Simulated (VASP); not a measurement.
Al, 5 atoms in the cell. The cell holds a slab with vacuum, 5 atoms: a = 2.839 Å, b = 2.839 Å, c = 24.274 Å, α = 90.00°, β = 90.00°, γ = 120.00°. 

| Item | Value |
| --- | --- |
| Program | VASP 6.6.1 |
| Task | relaxation of the atoms |
| Functional | PBEsol |
| Potentials or basis | VASP PAW PBE potentials, release 64 (Al) |
| Cutoff | 520 eV |
| k mesh | 12 × 12 × 1 |
| Occupations | gaussian, width 0.1 eV |
| Spin | no spin polarisation |
| Dipole correction | yes |
| Further INCAR settings | ALGO = Normal; EDIFF = 1e-06; IBRION = 2; EDIFFG = -0.02; NSW = 80 |

Potentials or basis: VASP PAW PBE potentials, release 64 (Al).

Run with:

```bash
$ cat potpaw_PBE.64/Al/POTCAR > POTCAR
$ mpirun -np 1 vasp_std > vasp.out
```

Hardware: 1 thread of AMD EPYC 9R45 96-Core Processor (Zen 5), on a shared host.

Q: Estimate the wall time of this run.

A: It took 90 s on 1 thread of AMD EPYC 9R45 96-Core Processor (Zen 5), with other jobs on the host, peak memory 0.29 GiB. Counts: scf iterations 50, k points 19, ion steps 7.
